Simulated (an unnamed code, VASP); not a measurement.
# One calculation of CsSnI3, two programs

```xyz
5
Lattice="6.5345 0.0000 0.0000 0.0000 6.5345 0.0000 0.0000 0.0000 6.5345" Properties=species:S:1:pos:R:3 pbc="T T T"
Cs    0.0000    0.0000    0.0000
Sn    3.2672    3.2672    3.2672
I     0.0000    3.2672    3.2672
I     3.2672    0.0000    3.2672
I     3.2672    3.2672    0.0000
```

Alike in both runs: task single point; functional PBE; k mesh 6 × 6 × 6; occupations gaussian, width 0.02 eV; no spin polarisation.

|  | VASP | unnamed code |
| --- | --- | --- |
| version | VASP 6.6.1 | unnamed code |
| potentials or method | VASP PAW PBE potentials, release 64 (Cs_sv, Sn_d, I) | scalar-relativistic, plane waves, PAW |
| plane-wave cutoff (eV) | 520 | 420 |
| valence electrons in the cell | 44 | 74 |

```tsv
	VASP	unnamed code	unnamed code less VASP
gap on the k mesh at the Fermi level (eV)	0.90	0.90	+0.004
least direct gap on the mesh (eV)	0.90	0.90	+0.004
pressure (GPa)	-1.4	-1.4	+0.01
```

VASP's potentials hold 44 valence electrons a cell and the unnamed code's 74, so a difference there can come from the potentials and not from the codes.

Spin-orbit coupling is off throughout.

Cost of the runs:

|  | VASP | unnamed code |
| --- | --- | --- |
| wall time | not given | 28 s |
| run on | 1 core | 1 thread |
| processor | Intel Xeon 6975P-C (Granite Rapids) | Arm Neoverse V2 |
| launch command | `mpirun -np 1 vasp_std > vasp.out` | `dft run input.yaml --threads 1 --pin off --max-ram 2560MiB --backend cpu --events-out ev --progress --plain --runs-dir out` |

Each run was timed once on a host shared with other jobs, which can slow it. A time includes anything else that the run computed. The unnamed code was a development build. These times show the scale of the cost.
